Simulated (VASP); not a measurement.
Here is a VASP 6.6.1 calculation.

File INCAR:

```
PREC = Accurate
ENCUT = 520
EDIFF = 1E-7
ISMEAR = 0
SIGMA = 0.1
LREAL = F
LASPH = T
NELM = 100
ALGO = Normal
ISIF = 2
LWAVE = F
LCHARG = F
GGA = PE
NBANDS = 30
```

File KPOINTS:

```
regular mesh
0
Gamma
  6 6 6
```

File POSCAR:

```
Re
1.0
    4.6768741649      2.7001945580      1.2235894593
   -4.6768741649      2.7001945580      1.2235894593
    0.0000000000     -5.4003891161      1.2235894593
Re
6
Direct
    0.5845000000      0.3510000000      0.2465000000
    0.2465000000      0.5845000000      0.3510000000
    0.3510000000      0.2465000000      0.5845000000
    0.4155000000      0.6490000000      0.7535000000
    0.7535000000      0.4155000000      0.6490000000
    0.6490000000      0.7535000000      0.4155000000
```

Potentials or basis: VASP PAW PBE potentials, release 64 (Re).

Launch:

```console
$ cat potpaw_PBE.64/Re/POTCAR > POTCAR
$ mpirun -np 1 vasp_std > vasp.out
```

Problem. Predict the largest force.

Solution. 32.838 eV/Å.

Problem. What does it give for the band gap on the k mesh?

Solution. Zero (bands 21 and 22 overlap by 1.04 eV).

Problem. What does it give for the pressure?

Solution. 171.3 GPa.

Forces on the atoms (eV/Å):
```
Re   16.179  17.848 -22.317
Re  -23.546   5.087 -22.317
Re    7.368 -22.935 -22.317
Re  -16.179 -17.848  22.317
Re   23.546  -5.087  22.317
Re   -7.368  22.935  22.317
```

Caveat: atoms lie so close that the PAW spheres overlap strongly, which falsifies energies and pressures; the stress differs along the axes, from 94 to 210 GPa; spin-orbit coupling is left out, which moves the levels of the heavy elements; forces of over 1 eV/Å act on the atoms, so gaps and moduli don't describe the material at rest.

Timing: the PBE single point behind this (6 atoms in its input) took 2.1 min of wall time on one MPI rank of Intel Xeon 6975P-C (Granite Rapids). The host was shared, so the time is rough.
